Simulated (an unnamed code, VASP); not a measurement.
# One calculation of Ge, two programs

File INCAR:

```
SYSTEM = Ge
  PREC = Accurate
  ENCUT = 520
  EDIFF = 1E-6
  ISMEAR = 0
  SIGMA = 0.15
  LREAL = .FALSE.
  LASPH = .TRUE.
  NELM = 80
  ALGO = Normal
  ISIF = 2
  LWAVE = .FALSE.
  LCHARG = .FALSE.
  NBANDS = 21
```

The input KPOINTS:

```
Automatic mesh
0
G
  14 14 14
  0 0 0
```

POSCAR

```
Ge
1.0
    0.0000000000      2.8763425870      2.6794521798
    2.8763425870      0.0000000000      2.6794521798
    2.8763425870      2.8763425870      0.0000000000
Ge
2
Direct
    0.5029174098      0.4970825902      0.4970825902
    0.7470825902      0.7529174098      0.7529174098
```

Input for the unnamed code:

```yaml
crystal:
  lattice:
    - [0.0, 2.876342587, 2.6794521798]
    - [2.876342587, 0.0, 2.6794521798]
    - [2.876342587, 2.876342587, 0.0]
  atoms:
    - { symbol: Ge, position: [0.5029174098, 0.4970825902, 0.4970825902] }
    - { symbol: Ge, position: [0.7470825902, 0.7529174098, 0.7529174098] }
basis:
  ecutwfc: 420
kpoints:
  mp_grid: { grid: [14, 14, 14] }
hamiltonian:
  xc: lda
  pseudopotentials: { kind: paw, paw: { folder: soft_1 } }
scf:
  occupations: { method: gaussian, width: 0.15 }
output:
  forces: true
  stress: true
  eigenvalues: true
```

Change from the starting cell: mode 4 frozen in at -0.016 Å, strain +e along z and -e/2 along x and y -0.0467.

Alike in both runs: task single point; functional LDA; k mesh 14 × 14 × 14; occupations gaussian, width 0.15 eV; no spin polarisation.

```csv
,VASP,unnamed code
version,VASP 6.6.1,unnamed code
potentials or method,"VASP PAW LDA potentials, release 64 (Ge_d)","scalar-relativistic, plane waves, PAW"
plane-wave cutoff (eV),520,420
valence electrons in the cell,28,28
```

```csv
,VASP,unnamed code,unnamed code less VASP
gap on the k mesh at the Fermi level (eV),none,none,-
pressure (GPa),0.4,0.1,-0.24
"traceless stress, the component that is largest in VASP (GPa)",2.99,3.00,+0.003
rms of the force components (eV/Å),0.215,0.212,-0.0026
```

The unnamed code warns that its potentials were made for another functional, while VASP's fit it. LDA's correlation is that of Perdew and Zunger in VASP and of Perdew and Wang (1992) in the unnamed code. Atom by atom the forces differ by 0.003 eV/Å (rms over components). A gap of «none» marks a metal or a gap that the smearing closes.

Time and hardware:

- unnamed code: 8.9 s of wall time on 1 thread of an AMD EPYC 9R45 (Zen 5), started by `dft run input.yaml --threads 1 --pin off --max-ram 2048MiB --backend cpu --events-out ev --progress --plain --runs-dir out`.

Each run was timed once on a host shared with other jobs, which can slow it. A time includes anything else that the run computed. The unnamed code was a development build.
